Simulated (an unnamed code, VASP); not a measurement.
## One calculation of Rh, two programs

```xyz
3
Lattice="3.5014 0.0000 0.0000 -1.7507 3.0323 0.0000 0.0000 0.0000 3.9725" Properties=species:S:1:pos:R:3 pbc="T T T"
Rh    0.7892    0.0000    1.3242
Rh   -0.3946    0.6835    2.6483
Rh    1.3561    2.3488    0.0000
```

Alike in both runs: task relaxation of cell and atoms; functional PBEsol; k mesh 6 × 6 × 4; occupations gaussian, width 0.1 eV; no spin polarisation.

|  | VASP | unnamed code |
| --- | --- | --- |
| version | VASP 6.6.1 | unnamed code |
| potentials or method | VASP PAW PBE potentials, release 64 (Rh_pv) | scalar-relativistic, plane waves, PAW |
| plane-wave cutoff (eV) | 500 | 420 |
| valence electrons in the cell | 45 | 51 |

|  | VASP | unnamed code | unnamed code less VASP |
| --- | --- | --- | --- |
| gap on the k mesh at the Fermi level, each at its own relaxed structure (eV) | none | none | - |
| relaxed volume (Å³/atom) | 15.57 | 15.60 | +0.029 |
| relaxed length of the cell vector where the two differ most in proportion (Å) | 3.580 | 3.585 | +0.0051 |

VASP's potentials were made for PBE, not for PBEsol. A gap of «none» marks a metal or a gap that the smearing closes. VASP's potentials hold 45 valence electrons a cell and the unnamed code's 51, so a difference there can come from the potentials and not from the codes.

The k mesh is coarse, so the values compare programs but aren't converged.
